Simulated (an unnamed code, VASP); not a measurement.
Li: VASP beside the unnamed code

INCAR

```
PREC = Accurate
ENCUT = 520
EDIFF = 1E-6
ISMEAR = 0
SIGMA = 0.1
LREAL = False
LASPH = True
NELM = 60
ALGO = Normal
ISIF = 2
LWAVE = False
LCHARG = False
GGA = PE
NBANDS = 14
```

The input KPOINTS:

```
regular mesh
0
Gamma
  6 6 4
```

Contents of POSCAR:

```
Li
1.0
    1.7183423735     -5.4509350216      0.0000000000
    1.7183423735      5.4509350216      0.0000000000
    0.0000000000      0.0000000000      4.5476372181
Li
4
Direct
    0.0980000000      0.9020000000      0.9100000000
    0.5980000000      0.4020000000      0.5900000000
    0.9020000000      0.0980000000      0.0900000000
    0.4020000000      0.5980000000      0.4100000000
```

Input for the unnamed code:

```yaml
crystal:
  lattice:
    - [1.7183423735, -5.4509350216, 0.0]
    - [1.7183423735, 5.4509350216, 0.0]
    - [0.0, 0.0, 4.5476372181]
  atoms:
    - { symbol: Li, position: [0.098, 0.902, 0.91] }
    - { symbol: Li, position: [0.598, 0.402, 0.59] }
    - { symbol: Li, position: [0.902, 0.098, 0.09] }
    - { symbol: Li, position: [0.402, 0.598, 0.41] }
basis:
  ecutwfc: 420
kpoints:
  mp_grid: { grid: [6, 6, 4] }
hamiltonian:
  xc: pbe
scf:
  occupations: { method: gaussian, width: 0.1 }
  lower_state_search: "off"
output:
  forces: true
  stress: true
  eigenvalues: true
```

Alike in both runs: task single point; functional PBE; k mesh 6 × 6 × 4; occupations gaussian, width 0.1 eV; no spin polarisation.

```csv
,VASP,unnamed code
version,VASP 6.6.1,unnamed code
potentials or method,"VASP PAW PBE potentials, release 64 (Li_sv)","scalar-relativistic, plane waves, PAW"
plane-wave cutoff (eV),520,420
valence electrons in the cell,12,12
```

|  | VASP | unnamed code | unnamed code less VASP |
| --- | --- | --- | --- |
| gap on the k mesh at the Fermi level (eV) | none | none | - |
| rms of the force components (eV/Å) | 0.871 | 0.870 | -0.0011 |

Atom by atom the forces differ by 0.001 eV/Å (rms over components). A gap of «none» marks a metal or a gap that the smearing closes.

Noted on VASP's run: the cutoff is under 1.25 times that of the potentials, so the pressure is a little rough.
